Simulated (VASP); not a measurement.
# SiC18 in VASP: single point with PBE

Aim: the single point of SiC18 with PBE.

Everything below comes from runs of VASP 6.6.1. Logs are shortened: lines on timing, memory, paths and dates and some standing lists are left out, and cuts for length are marked.

## 1. The cell of the first run

The cell holds a slab with vacuum, 19 atoms: a = 7.398 Å, b = 7.398 Å, c = 11.000 Å, α = 90.00°, β = 90.00°, γ = 120.00°.

## 2. Single point, PBE, collinear spin

File INCAR:

```
  ALGO = Normal
  EDIFF = 1E-6
  ENCUT = 520
  GGA = PE
  ISIF = 2
  ISMEAR = -1
  ISPIN = 2
  LASPH = T
  LCHARG = F
  LORBIT = 11
  LREAL = Auto
  LWAVE = F
  MAGMOM = 0 0 0 0 0 0 0 0 0 0 0 0 0 0 0 0 0 0 0.22
  NBANDS = 57
  NELM = 150
  PREC = Accurate
  SIGMA = 0.02
```

File KPOINTS:

```
k-points
0
Gamma
  2 2 1
```

File POSCAR:

```
SiC18
1.0
    7.3980000000      0.0000000000      0.0000000000
   -3.6990000000      6.4068560000      0.0000000000
    0.0000000000      0.0000000000     11.0000000000
C Si
18 1
Direct
    0.0052087085      0.0018080631      0.0865832727
    0.2267974349      0.1117343671      0.0859670909
    0.0040563179      0.3347195567      0.0859290000
    0.2256610507      0.4446567864      0.0865547273
    0.0049726101      0.6677432738      0.0909323636
    0.2258272193      0.7786674150      0.0909206364
    0.3377203689      0.0008924814      0.0892813636
    0.5599712696      0.1127706007      0.0898817273
    0.3368855225      0.3333120020      0.0860862727
    0.5579660486      0.4426295831      0.0912497273
    0.3350614389      0.6658044133      0.0922633636
    0.5590680137      0.7797962058      0.0959813636
    0.6729028562      0.0038305840      0.0912856364
    0.8939898583      0.1131570617      0.0860702727
    0.6708488808      0.3336639687      0.0898652727
    0.8931204501      0.4455358447      0.0892690909
    0.6717094533      0.6665954409      0.0959886364
    0.8957363357      0.7806310927      0.0923277273
    0.6159267077      0.7238247590      0.2790170909
```

Potentials or basis: VASP PAW PBE potentials, release 64 (C, Si).

Started as:

```sh
> cat potpaw_PBE.64/C/POTCAR potpaw_PBE.64/Si/POTCAR > POTCAR
> mpirun -np 1 vasp_std > vasp.out
```

OUTCAR:

```text
EDIFF = 1E-6
   ENCUT = 520
   GGA = PE
   ISIF = 2
   ISMEAR = -1
   ISPIN = 2
   LASPH = T
   LORBIT = 11
   LREAL = Auto
   NELM = 150
   PREC = Accurate

 ion  position               nearest neighbor table
   1  0.005  0.002  0.087-  18 1.42   2 1.42  14 1.43
   2  0.227  0.112  0.086-   9 1.42   1 1.42   7 1.42
   3  0.004  0.335  0.086-  14 1.42   4 1.42  16 1.42
   4  0.226  0.445  0.087-  11 1.42   3 1.42   9 1.43
   5  0.005  0.668  0.091-   6 1.41  18 1.42  16 1.42
   6  0.226  0.779  0.091-   5 1.41  11 1.42   7 1.42
   7  0.338  0.001  0.089-   2 1.42   6 1.42   8 1.42
   8  0.560  0.113  0.090-  15 1.42  13 1.42   7 1.42
   9  0.337  0.333  0.086-  10 1.42   2 1.42   4 1.43
  10  0.558  0.443  0.091-   9 1.42  15 1.42  17 1.44
  11  0.335  0.666  0.092-   4 1.42   6 1.42  12 1.44
  12  0.559  0.780  0.096-  11 1.44  13 1.44  17 1.45  19 2.14
  13  0.673  0.004  0.091-  14 1.42   8 1.42  12 1.44
  14  0.894  0.113  0.086-  13 1.42   3 1.42   1 1.43
  15  0.671  0.334  0.090-   8 1.42  10 1.42  16 1.42
  16  0.893  0.446  0.089-   3 1.42   5 1.42  15 1.42
  17  0.672  0.667  0.096-  10 1.44  18 1.44  12 1.45  19 2.14
  18  0.896  0.781  0.092-   1 1.42   5 1.42  17 1.44
  19  0.616  0.724  0.279-  12 2.14  17 2.14

  LATTYP: Found a hexagonal cell.
 ALAT       =     7.3980000000
 C/A-ratio  =     1.4868883482

  Lattice vectors:

 A1 = (   7.3980000000,   0.0000000000,   0.0000000000)
 A2 = (  -3.6990000000,   6.4068560000,   0.0000000000)
 A3 = (   0.0000000000,   0.0000000000,  11.0000000000)

Analysis of symmetry for initial positions (statically):
=====================================================================
 Subroutine PRICEL returns:
 Original cell was already a primitive cell.

 Routine SETGRP: Setting up the symmetry group for a
 hexagonal supercell.

 Subroutine GETGRP returns: Found  1 space group operations
 (whereof  1 operations were pure point group operations)
 out of a pool of 24 trial point group operations.

The static configuration has the point symmetry C_1 .

Analysis of symmetry for dynamics (positions and initial velocities):
=====================================================================
 Subroutine PRICEL returns:
 Original cell was already a primitive cell.

 Routine SETGRP: Setting up the symmetry group for a
 hexagonal supercell.

 Subroutine GETGRP returns: Found  1 space group operations
 (whereof  1 operations were pure point group operations)
 out of a pool of 24 trial point group operations.

The dynamic configuration has the point symmetry C_1 .

Analysis of structural, dynamic, and magnetic symmetry:
=====================================================================
 Subroutine PRICEL returns:
 Original cell was already a primitive cell.

 Routine SETGRP: Setting up the symmetry group for a
 hexagonal supercell.

 Subroutine GETGRP returns: Found  1 space group operations
 (whereof  1 operations were pure point group operations)
 out of a pool of 24 trial point group operations.

The overall configuration has the point symmetry C_1 .

 Subroutine INISYM returns: Found  1 space group operations
 (whereof  1 operations are pure point group operations),
 and found     1 'primitive' translations

----------------------------------------------------------------------------------------

                                     Primitive cell

  volume of cell :     521.3771

  direct lattice vectors                    reciprocal lattice vectors
     7.398000000  0.000000000  0.000000000     0.135171668  0.078041398  0.000000000
    -3.699000000  6.406856000  0.000000000     0.000000000  0.156082796  0.000000000
     0.000000000  0.000000000 11.000000000     0.000000000  0.000000000  0.090909091

  length of vectors
     7.398000000  7.398000054 11.000000000     0.156082797  0.156082796  0.090909091

  position of ions in fractional coordinates (direct lattice)
     0.005208708  0.001808063  0.086583273
     0.226797435  0.111734367  0.085967091
[... 73 lines left out ...]
   number of dos      NEDOS =    301   number of ions     NIONS =     19
   total plane-waves  NPLWV = 263424
   dimension x,y,z NGX =    56 NGY =   56 NGZ =   84
   dimension x,y,z NGXF=   112 NGYF=  112 NGZF=  168
   ions per type =              18   1
   NGX,Y,Z   is equivalent  to a cutoff of  12.58, 12.58, 12.70 a.u.
   NGXF,Y,Z  is equivalent  to a cutoff of  25.17, 25.17, 25.39 a.u.
 SYSTEM =  unknown system
   PREC   = accura    normal or accurate (medium, high low for compatibility)
   ISTART =      0    job   : 0-new  1-cont  2-samecut
   ICHARG =      2    charge: 1-file 2-atom 10-const
   ISPIN  =      2    spin polarized calculation?
   LNONCOLLINEAR =      F non collinear calculations
   LSORBIT =      F    spin-orbit coupling
   LASPH  =      T    aspherical Exc in radial PAW
   ENCUT  =  520.0 eV  38.22 Ry    6.18 a.u.  13.76 13.76 20.45*2*pi/ulx,y,z
   NELM   =    150;   NELMIN=  2; NELMDL= -5     # of ELM steps
   EDIFF  = 0.1E-05   stopping-criterion for ELM
   LREAL  =      T    real-space projection
   EDIFFG = 0.1E-04   stopping-criterion for IOM
   NSW    =      0    number of steps for IOM
   IBRION =     -1    ionic relax: 0-MD 1-quasi-New 2-CG
   NFREE  =      0    steps in history (QN), initial steepest desc. (CG)
   ISIF   =      2    stress and relaxation
   ISYM   =      2    0-nonsym 1-usesym 2-fastsym
   POTIM  = 0.5000    time-step for ionic-motion
   TEBEG  =    0.0;   TEEND  =   0.0 temperature during run
   PSTRESS=    0.0 pullay stress
   NELECT =      76.0000    total number of electrons
   NUPDOWN=      -1.0000    fix difference up-down
   EMIN   =  10.00;   EMAX   =-10.00  energy-range for DOS
   EFERMI =   0.00;   METHOD = LEGACY
   ISMEAR =    -1;   SIGMA  =   0.02  broadening in eV -4-tet -1-fermi 0-gaus
   EFERMI_NEDOS =   21; number of points for ismear=-14 and -15
   IALGO  =     38    algorithm
   IMIX   =      4    mixing-type and parameters
     AMIX     =   0.40;   BMIX     =  1.00
     AMIX_MAG =   1.60;   BMIX_MAG =  1.00
  volume/ion in A,a.u.               =      27.44       185.18
  Fermi-wavevector in a.u.,A,eV,Ry     =   0.861580  1.628149 10.099867  0.742319
  Thomas-Fermi vector in A             =   1.979254
   LORBIT       =     11    0 simple, 1 ext, 2 COOP (PROOUT), +10 PAW based schemes
   GGA     = PE    functional components
   LHFCALC =     F    Hartree Fock is set to
   AEXX    =    0.0000 exact exchange contribution
   IVDW    =     0    specifies the selected vdW correction
   LEPSILON=     F    determine dielectric tensor
   LRPA    =     F    only Hartree local field effects (RPA)
 spin polarized calculation
  energy-cutoff  :      520.00
  volume of cell :      521.38
 maximum number of plane-waves:     14099
 NGX is ok and might be reduce to    56

 number of electron      75.9999999 magnetization       0.0004228

 number of electron      75.9999999 magnetization      -0.0004127

 Free energy of the ion-electron system (eV)
  ---------------------------------------------------
  ext. energy  EPLUGINS =         0.00000000
  ---------------------------------------------------
  free energy    TOTEN  =      -167.34723830 eV

  energy without entropy =     -167.34265143  energy(sigma->0) =     -167.34494487

 E-fermi :  -0.7862     XC(G=0):  -4.4889

 val. band max:       -0.8514856482   @ k =   0.5000  -0.0000   0.0000
 cond. band min:      -0.7288994362   @ k =   0.5000   0.5000   0.0000
 fundamental gap:      0.1225862119
 Fermi energy:        -0.7861537520

 spin component 1

 k-point     1 :       0.0000    0.0000    0.0000
  band No.  band energies     occupation
      1     -20.6877      1.00000
      2     -18.4691      1.00000
      3     -18.1016      1.00000
      4     -18.0338      1.00000
      5     -17.9619      1.00000
      6     -17.8756      1.00000
[... 201 lines left out ...]
     49       4.2227      0.00000
     50       4.9533      0.00000
 Fermi energy:        -0.7861537520

 spin component 2

 k-point     1 :       0.0000    0.0000    0.0000
  band No.  band energies     occupation
      1     -20.6878      1.00000
      2     -18.4691      1.00000
      3     -18.1016      1.00000
      4     -18.0339      1.00000
      5     -17.9619      1.00000
      6     -17.8756      1.00000
[... 201 lines left out ...]
     49       4.2228      0.00000
     50       4.9541      0.00000
 [bands above 50 left out]

------------------------ aborting loop because EDIFF is reached ----------------------------------------

  FORCE on cell =-STRESS in cart. coord.  units (eV):
  Direction    XX          YY          ZZ          XY          YZ          ZX
  --------------------------------------------------------------------------------------
  -------------------------------------------------------------------------------------
  Total        4.5922897      5.7240200     -0.9876133      0.9986744     -0.0079301      0.0018970
  in kB       14.1119777     17.5897535     -3.0349079      3.0688983     -0.0243690      0.0058296
  external PRESSURE =       9.5556077 kB  Pullay stress =       0.0000000 kB

 VOLUME and BASIS-vectors are now :
 -----------------------------------------------------------------------------
  energy-cutoff  :      520.00
  volume of cell :      521.38
      direct lattice vectors                 reciprocal lattice vectors
     7.398000000  0.000000000  0.000000000     0.135171668  0.078041398  0.000000000
    -3.699000000  6.406856000  0.000000000     0.000000000  0.156082796  0.000000000
     0.000000000  0.000000000 11.000000000     0.000000000  0.000000000  0.090909091

 POSITION                                       TOTAL-FORCE (eV/Angst)
 -----------------------------------------------------------------------------------
      0.03185      0.01158      0.95242         0.054942      0.025252     -0.021478
      1.26454      0.71587      0.94564        -0.029530      0.024668     -0.012682
     -1.20812      2.14450      0.94522         0.036529     -0.019780     -0.012364
      0.02466      2.84885      0.95210        -0.057219     -0.026743     -0.022562
     -2.43320      4.27814      1.00026         0.122811     -0.041331     -0.010894
     -1.20962      4.98881      1.00013        -0.125658      0.042188     -0.011097
[... 11 lines left out ...]
      3.73910      5.00139      1.01561         0.002426      0.070162      0.062195
      1.87920      4.63744      3.06919         0.000343     -0.003518     -0.427841
 -----------------------------------------------------------------------------------
    total drift:                               -0.014869     -0.003201      0.005953

  FREE ENERGIE OF THE ION-ELECTRON SYSTEM (eV)
  ---------------------------------------------------
  free  energy   TOTEN  =      -167.3472383041 eV

  energy  without entropy=     -167.3426514321  energy(sigma->0) =     -167.34494487

 total charge

# of ion       s       p       d       tot
------------------------------------------
    1        0.861   1.796   0.000   2.657
    2        0.862   1.796   0.000   2.658
    3        0.862   1.796   0.000   2.658
    4        0.861   1.796   0.000   2.657
    5        0.861   1.799   0.000   2.660
    6        0.861   1.799   0.000   2.660
[... 11 lines left out ...]
   18        0.863   1.780   0.000   2.642
   19        0.942   0.589   0.000   1.531
--------------------------------------------------
tot         16.445  32.838   0.000  49.283

 magnetization (x)

# of ion       s       p       d       tot
------------------------------------------
    1        0.000  -0.000   0.000  -0.000
    2        0.000   0.000   0.000   0.000
    3        0.000   0.000   0.000   0.000
    4        0.000  -0.000   0.000  -0.000
    5        0.000   0.000   0.000   0.000
    6        0.000   0.000   0.000   0.000
[... 11 lines left out ...]
   18       -0.000  -0.000   0.000  -0.000
   19       -0.000   0.000   0.000   0.000
--------------------------------------------------
tot         -0.000   0.000   0.000   0.000
```

Run time: 8.2 min. Hardware: 1 thread of Intel Xeon 6975P-C (Granite Rapids), shared host; peak memory 0.8 GiB.

Results:

```yaml
Free_energy: -167.3472 eV
Largest_force: 0.428 eV/Å
Band_gap_on_the_k_mesh: zero (filled and empty bands overlap)
Net_moment: 0.00 μB per cell
Valence_electrons_inside_the_program's_atomic_spheres: C 2.66, 2.65, 2.64 (each value once); Si 1.53
```

Forces on the atoms (eV/Å):
```
C    0.055  0.025 -0.021
C   -0.030  0.025 -0.013
C    0.037 -0.020 -0.012
C   -0.057 -0.027 -0.023
C    0.123 -0.041 -0.011
C   -0.126  0.042 -0.011
C    0.032 -0.026  0.060
C   -0.139  0.107  0.000
C   -0.027 -0.077 -0.014
C   -0.087  0.019  0.107
C    0.004 -0.075  0.062
C    0.017 -0.005  0.044
C    0.085 -0.033  0.106
C    0.025  0.078 -0.013
C    0.142 -0.110 -0.002
C   -0.049  0.031  0.058
C   -0.007  0.020  0.049
C    0.002  0.070  0.062
Si   0.000 -0.004 -0.428
```

Caveat: the k points lie up to 0.49 Å⁻¹ apart; there is no dipole correction, which matters where the two faces differ.

The gap in the log of VASP goes by the Fermi energy; the results here count the filled bands.